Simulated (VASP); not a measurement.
# Rh (P6_3/mmc) in VASP: notebook

Rh is run at these levels: r2SCAN; tasks: single point.

All numbers are computed with VASP 6.6.1; they aren't measurements. Logs are shortened: lines on timing, memory, paths and dates and some standing lists are left out, and cuts for length are marked.

### Step 1. The cell of the first run

Symmetry: P6_3/mmc, No. 194, hexagonal system. Conventional cell: a = 2.731 Å, b = 2.731 Å, c = 4.428 Å, α = 90.00°, β = 90.00°, γ = 120.00°. Within 3.6 Å of Rh (site symmetry -6m2) lie 12 Rh at 2.72 to 2.73 Å.

This isn't the form of Rh at room conditions, which is fcc.

### Step 2. Single point, r2SCAN

The input, POSCAR:

```
Rh
1.0
    2.7309790400      0.0000000000      0.0000000000
   -1.3654895200      2.3650972300      0.0000000000
    0.0000000000      0.0000000000      4.4284890000
Rh
2
Direct
    0.6666666667      0.3333333333      0.7500000000
    0.3333333333      0.6666666667      0.2500000000
```

The input, INCAR.step1:

```
SYSTEM = Rh
PREC = Accurate
ENCUT = 550
ISMEAR = 1
SIGMA = 0.15
LREAL = .False.
LASPH = .True.
NELM = 120
NBANDS = 22
GGA = PE
ALGO = Normal
EDIFF = 1E-5
LWAVE = .True.
LCHARG = .False.
GGA_COMPAT = .False.
```

The input, INCAR.step2:

```
SYSTEM = Rh
PREC = Accurate
ENCUT = 550
EDIFF = 1E-6
ISMEAR = 1
SIGMA = 0.15
LREAL = .False.
LASPH = .True.
NELM = 120
ALGO = Normal
ISIF = 2
LWAVE = .False.
LCHARG = .True.
METAGGA = R2SCAN
LMIXTAU = .True.
LELF = .True.
LVHAR = .True.
NBANDS = 22
ISTART = 1
GGA_COMPAT = .False.
```

The input, KPOINTS:

```
Automatic mesh
0
Gamma
  7 7 4
  0 0 0
```

Potentials or basis: VASP PAW PBE potentials, release 64 (Rh_pv).

Command:

```console
> cat potpaw_PBE.64/Rh_pv/POTCAR > POTCAR
> cp INCAR.step1 INCAR
> mpirun -np 1 vasp_std > vasp.out
> cp INCAR.step2 INCAR
> mpirun -np 1 vasp_std > vasp.out
```

OUTCAR:

```text
SYSTEM = Rh
   PREC = Accurate
   ENCUT = 550
   EDIFF = 1E-6
   ISMEAR = 1
   LREAL = .False.
   LASPH = .True.
   NELM = 120
   ISIF = 2
   METAGGA = R2SCAN
   ISTART = 1

 ion  position               nearest neighbor table
   1  0.667  0.333  0.750-   2 2.72   2 2.72   2 2.72   2 2.72   2 2.72   2 2.72
   2  0.333  0.667  0.250-   1 2.72   1 2.72   1 2.72   1 2.72   1 2.72   1 2.72

  LATTYP: Found a hexagonal cell.
 ALAT       =     2.7309790400
 C/A-ratio  =     1.6215756090

  Lattice vectors:

 A1 = (   2.7309790400,   0.0000000000,   0.0000000000)
 A2 = (  -1.3654895200,   2.3650972300,   0.0000000000)
 A3 = (   0.0000000000,   0.0000000000,   4.4284890000)

Analysis of symmetry for initial positions (statically):
=====================================================================
 Subroutine PRICEL returns:
 Original cell was already a primitive cell.

 Routine SETGRP: Setting up the symmetry group for a
 hexagonal supercell.

 Subroutine GETGRP returns: Found 24 space group operations
 (whereof 12 operations were pure point group operations)
 out of a pool of 24 trial point group operations.

The static configuration has the point symmetry D_3d.
 The point group associated with its full space group is D_6h.

Analysis of symmetry for dynamics (positions and initial velocities):
=====================================================================
 Subroutine PRICEL returns:
 Original cell was already a primitive cell.

 Routine SETGRP: Setting up the symmetry group for a
 hexagonal supercell.

 Subroutine GETGRP returns: Found 24 space group operations
 (whereof 12 operations were pure point group operations)
 out of a pool of 24 trial point group operations.

The dynamic configuration has the point symmetry D_3d.
 The point group associated with its full space group is D_6h.

 Subroutine INISYM returns: Found 24 space group operations
 (whereof 12 operations are pure point group operations),
 and found     1 'primitive' translations

----------------------------------------------------------------------------------------

                                     Primitive cell

  volume of cell :      28.6037

  direct lattice vectors                    reciprocal lattice vectors
     2.730979040  0.000000000  0.000000000     0.366169050  0.211407799  0.000000000
    -1.365489520  2.365097230  0.000000000     0.000000000  0.422815598  0.000000000
     0.000000000  0.000000000  4.428489000     0.000000000  0.000000000  0.225810655

  length of vectors
[... 80 lines left out ...]
   NELM   =    120;   NELMIN=  2; NELMDL=  0     # of ELM steps
   EDIFF  = 0.1E-05   stopping-criterion for ELM
   LREAL  =      F    real-space projection
   EDIFFG = 0.1E-04   stopping-criterion for IOM
   NSW    =      0    number of steps for IOM
   IBRION =     -1    ionic relax: 0-MD 1-quasi-New 2-CG
   NFREE  =      0    steps in history (QN), initial steepest desc. (CG)
   ISIF   =      2    stress and relaxation
   ISYM   =      2    0-nonsym 1-usesym 2-fastsym
   POTIM  = 0.5000    time-step for ionic-motion
   TEBEG  =    0.0;   TEEND  =   0.0 temperature during run
   PSTRESS=    0.0 pullay stress
   NELECT =      30.0000    total number of electrons
   NUPDOWN=      -1.0000    fix difference up-down
   EMIN   =  10.00;   EMAX   =-10.00  energy-range for DOS
   EFERMI =   0.00;   METHOD = LEGACY
   ISMEAR =     1;   SIGMA  =   0.15  broadening in eV -4-tet -1-fermi 0-gaus
   EFERMI_NEDOS =   21; number of points for ismear=-14 and -15
   IALGO  =     38    algorithm
   IMIX   =      4    mixing-type and parameters
     AMIX     =   0.40;   BMIX     =  1.00
     AMIX_MAG =   1.60;   BMIX_MAG =  1.00
  volume/ion in A,a.u.               =      14.30        96.51
  Fermi-wavevector in a.u.,A,eV,Ry     =   1.663314  3.143208 37.642066  2.766614
  Thomas-Fermi vector in A             =   2.750053
   LORBIT       =      0    0 simple, 1 ext, 2 COOP (PROOUT), +10 PAW based schemes
   METAGGA = R2SCAN    functional components
   LHFCALC =     F    Hartree Fock is set to
   AEXX    =    0.0000 exact exchange contribution
   IVDW    =     0    specifies the selected vdW correction
   LEPSILON=     F    determine dielectric tensor
   LRPA    =     F    only Hartree local field effects (RPA)
 non-spin polarized calculation
 Methfessel and Paxton  Order N= 1 SIGMA  =   0.15
  energy-cutoff  :      550.00
  volume of cell :       28.60
 maximum number of plane-waves:       852
 NGX is ok and might be reduce to    24

 number of electron      29.9999999 magnetization

 Free energy of the ion-electron system (eV)
  ---------------------------------------------------
  ext. energy  EPLUGINS =         0.00000000
  ---------------------------------------------------
  free energy    TOTEN  =       -48.23256122 eV

  energy without entropy =      -48.23338314  energy(sigma->0) =      -48.23283520

 E-fermi :  11.1811     XC(G=0): -14.9169

 val. band max:       11.1809731678   @ k =   0.2857   0.1429   0.0000
 cond. band min:      11.2414704836   @ k =   0.1429   0.0000   0.2500
 fundamental gap:      0.0604973158
 Fermi energy:        11.1811105289

 k-point     1 :       0.0000    0.0000    0.0000
  band No.  band energies     occupation
      1     -37.3566      2.00000
      2     -36.8030      2.00000
      3     -36.8030      2.00000
      4     -36.7035      2.00000
      5     -36.7035      2.00000
      6     -36.6576      2.00000
[... 589 lines left out ...]
     21      22.3441      0.00000
     22      22.3441      0.00000

------------------------ aborting loop because EDIFF is reached ----------------------------------------

  FORCE on cell =-STRESS in cart. coord.  units (eV):
  Direction    XX          YY          ZZ          XY          YZ          ZX
  --------------------------------------------------------------------------------------
  -------------------------------------------------------------------------------------
  Total       -1.9047489     -1.9047489     -1.3716355      0.0000000     -0.0000000      0.0000000
  in kB     -106.6904092   -106.6904096    -76.8292067      0.0000000     -0.0000000      0.0000000
  external PRESSURE =     -96.7366752 kB  Pullay stress =       0.0000000 kB

 VOLUME and BASIS-vectors are now :
 -----------------------------------------------------------------------------
  energy-cutoff  :      550.00
  volume of cell :       28.60
      direct lattice vectors                 reciprocal lattice vectors
     2.730979040  0.000000000  0.000000000     0.366169050  0.211407799  0.000000000
    -1.365489520  2.365097230  0.000000000     0.000000000  0.422815598  0.000000000
     0.000000000  0.000000000  4.428489000     0.000000000  0.000000000  0.225810655

 POSITION                                       TOTAL-FORCE (eV/Angst)
 -----------------------------------------------------------------------------------
      1.36549      0.78837      3.32137         0.000000     -0.000000      0.000000
     -0.00000      1.57673      1.10712        -0.000000      0.000000      0.000000
 -----------------------------------------------------------------------------------
    total drift:                               -0.000000      0.000000     -0.000000

  FREE ENERGIE OF THE ION-ELECTRON SYSTEM (eV)
  ---------------------------------------------------
  free  energy   TOTEN  =       -48.2325612234 eV

  energy  without entropy=      -48.2333831404  energy(sigma->0) =      -48.23283520
```

OUTCAR.step1:

```text
SYSTEM = Rh
   PREC = Accurate
   ENCUT = 550
   ISMEAR = 1
   LREAL = .False.
   LASPH = .True.
[... 822 lines left out ...]
      1.36549      0.78837      3.32137         0.000000      0.000000      0.000000
     -0.00000      1.57673      1.10712        -0.000000      0.000000      0.000000
 -----------------------------------------------------------------------------------
    total drift:                               -0.000000      0.000000     -0.000000

  FREE ENERGIE OF THE ION-ELECTRON SYSTEM (eV)
  ---------------------------------------------------
  free  energy   TOTEN  =       -14.5115160964 eV

  energy  without entropy=      -14.5131328481  energy(sigma->0) =      -14.51205501
```

Wall time 1.8 min (1 thread of Intel Xeon 8259CL, shared host); peak memory 0.17 GiB.

What came out:

```yaml
Free_energy: -48.2326 eV
Pressure: -9.7 GPa
Band_gap_on_the_k_mesh: zero (bands 15 and 16 overlap by 2.02 eV)
```

Stress tensor (GPa, compression positive):
```
-10.67   0.00   0.00
  0.00 -10.67   0.00
  0.00   0.00  -7.68
```

Levels at points of the mesh, in eV from the Fermi level:
| k point | band 11 | band 12 | band 13 | band 14 | band 15 | band 16 | band 17 | band 18 | band 19 | band 20 |
| --- | --- | --- | --- | --- | --- | --- | --- | --- | --- | --- |
| (0.00, 0.00, 0.00) | -3.05 | -2.56 | -2.56 | -1.92 | -1.92 | 0.07 | 0.07 | 0.86 | 8.57 | 16.60 |
| (0.00, 0.00, 0.50) | -3.15 | -3.15 | -3.15 | -3.15 | -0.51 | -0.51 | -0.51 | -0.51 | 15.27 | 15.27 |

Caveat: the k points lie up to 0.38 Å⁻¹ apart, too coarse for converged energies and pressures of a metal; the PAW data sets were made with another functional, which shifts forces and pressure a little.

### Step 3. Single point, r2SCAN

POSCAR is that of step 2.

The input, INCAR.step1:

```
SYSTEM = Rh
  PREC = Accurate
  ENCUT = 550
  ISMEAR = 1
  SIGMA = 0.15
  LREAL = .FALSE.
  LASPH = .TRUE.
  NELM = 120
  NBANDS = 22
  GGA = PE
  ALGO = Normal
  EDIFF = 1E-5
  LWAVE = .TRUE.
  LCHARG = .FALSE.
  GGA_COMPAT = .FALSE.
```

The input, INCAR.step2:

```
SYSTEM = Rh
  PREC = Accurate
  ENCUT = 550
  EDIFF = 1E-6
  ISMEAR = 1
  SIGMA = 0.15
  LREAL = .FALSE.
  LASPH = .TRUE.
  NELM = 120
  ALGO = Normal
  ISIF = 2
  LWAVE = .FALSE.
  LCHARG = .TRUE.
  METAGGA = R2SCAN
  LMIXTAU = .TRUE.
  LELF = .TRUE.
  LVHAR = .TRUE.
  NBANDS = 22
  ISTART = 1
  GGA_COMPAT = .FALSE.
```

The input, KPOINTS:

```
Automatic mesh
0
G
  9 9 5
  0 0 0
```

Potentials or basis: VASP PAW PBE potentials, release 64 (Rh_pv).

Command:

```console
> cat potpaw_PBE.64/Rh_pv/POTCAR > POTCAR
> cp INCAR.step1 INCAR
> mpirun -np 1 vasp_std > vasp.out
> cp INCAR.step2 INCAR
> mpirun -np 1 vasp_std > vasp.out
```

It took 2.2 min on 1 thread of Intel Xeon 8259CL, shared host; peak memory 0.17 GiB.

It converged, with:

| Quantity | Value |
| --- | --- |
| Free energy | -48.1545 eV |
| Pressure | -8.9 GPa |
| Band gap on the k mesh | zero (bands 15 and 16 overlap by 2.03 eV) |

Stress tensor (GPa, compression positive):
```
-8.83  0.00  0.00
 0.00 -8.83  0.00
 0.00  0.00 -8.96
```

Levels at points of the mesh, in eV from the Fermi level:
| k point | band 11 | band 12 | band 13 | band 14 | band 15 | band 16 | band 17 | band 18 | band 19 | band 20 |
| --- | --- | --- | --- | --- | --- | --- | --- | --- | --- | --- |
| (0.00, 0.00, 0.00) | -2.92 | -2.42 | -2.42 | -1.84 | -1.84 | 0.15 | 0.15 | 0.93 | 8.67 | 16.71 |

Caveat: the cell stands under tension; the PAW data sets were made with another functional, which shifts forces and pressure a little.

### Step 4. Single point, r2SCAN

POSCAR is that of step 3.

The input, INCAR.step1:

```
SYSTEM = Rh
PREC     = Accurate       ! precision mode
ENCUT    = 550            ! plane-wave cutoff, eV
ISMEAR   = 1              ! smearing method
SIGMA    = 0.15           ! smearing width, eV
LREAL    = .FALSE.        ! projectors in reciprocal space
LASPH    = .TRUE.         ! aspherical terms in the spheres
NELM     = 120            ! most SCF steps
NBANDS   = 22             ! bands
GGA      = PE             ! functional
ALGO     = Normal         ! electronic algorithm
EDIFF    = 1E-5           ! SCF threshold, eV
LWAVE    = .TRUE.         ! write WAVECAR
LCHARG   = .FALSE.        ! write CHGCAR
GGA_COMPAT= .FALSE.
```

The input, INCAR.step2:

```
SYSTEM = Rh
PREC     = Accurate       ! precision mode
ENCUT    = 550            ! plane-wave cutoff, eV
EDIFF    = 1E-6           ! SCF threshold, eV
ISMEAR   = 1              ! smearing method
SIGMA    = 0.15           ! smearing width, eV
LREAL    = .FALSE.        ! projectors in reciprocal space
LASPH    = .TRUE.         ! aspherical terms in the spheres
NELM     = 120            ! most SCF steps
ALGO     = Normal         ! electronic algorithm
ISIF     = 2              ! what is computed and relaxed
LWAVE    = .FALSE.        ! write WAVECAR
LCHARG   = .TRUE.         ! write CHGCAR
METAGGA  = R2SCAN         ! meta-GGA
LMIXTAU  = .TRUE.       
LELF     = .TRUE.         ! ELF
LVHAR    = .TRUE.       
NBANDS   = 22             ! bands
ISTART   = 1            
GGA_COMPAT= .FALSE.
```

The input, KPOINTS:

```
regular mesh
0
G
  12 12 6
  0 0 0
```

Command:

```console
> cat potpaw_PBE.64/Rh_pv/POTCAR > POTCAR
> cp INCAR.step1 INCAR
> mpirun -np 1 vasp_std > vasp.out
> cp INCAR.step2 INCAR
> mpirun -np 1 vasp_std > vasp.out
```

It took 3.4 min on 1 thread of Intel Xeon 8259CL, shared host; peak memory 0.19 GiB.

The run converged. Its results:

```
Free energy            : -48.1582 eV
Pressure               : -8.9 GPa
Band gap on the k mesh : zero (bands 15 and 16 overlap by 2.31 eV)
```

Stress tensor (GPa, compression positive):
```
-9.05  0.00  0.00
 0.00 -9.05  0.00
 0.00  0.00 -8.67
```

Levels at points of the mesh, in eV from the Fermi level:
| k point | band 12 | band 13 | band 14 | band 15 | band 16 | band 17 | band 18 | band 19 |
| --- | --- | --- | --- | --- | --- | --- | --- | --- |
| (0.00, 0.00, 0.00) | -2.45 | -2.45 | -1.84 | -1.84 | 0.15 | 0.15 | 0.92 | 8.65 |
| (0.50, 0.00, 0.00) | -2.17 | -2.02 | 0.43 | 0.60 | 0.72 | 3.10 | 5.24 | 10.61 |
| (0.00, 0.00, 0.50) | -3.05 | -3.05 | -3.05 | -0.42 | -0.42 | -0.42 | -0.42 | 15.36 |
| (0.50, 0.00, 0.50) | -1.61 | -0.24 | -0.24 | 0.60 | 0.60 | 2.83 | 2.83 | 9.45 |

Caveat: the cell stands under tension; the PAW data sets were made with another functional, which shifts forces and pressure a little.

### Step 5. The runs side by side

```tsv
k mesh	gap on the mesh (eV)	pressure (GPa)
7 × 7 × 4	none	-9.7
9 × 9 × 5	none	-8.9
12 × 12 × 6	none	-8.9
```

Alike in all rows: task single point; level r2SCAN; potentials or basis VASP PAW PBE potentials, release 64 (Rh_pv); no spin polarisation; cell as given; cutoff (eV) 550; smearing methfessel-paxton 0.15 eV.

Caveats: some runs use coarse meshes; the PAW data sets were made with another functional, which shifts forces and pressure a little; the cell stands under tension (at least some runs).

Total energies depend on the potentials used, so only differences within one code and one set of settings carry meaning.

The gap in the log of VASP goes by the Fermi energy; the results here count the filled bands.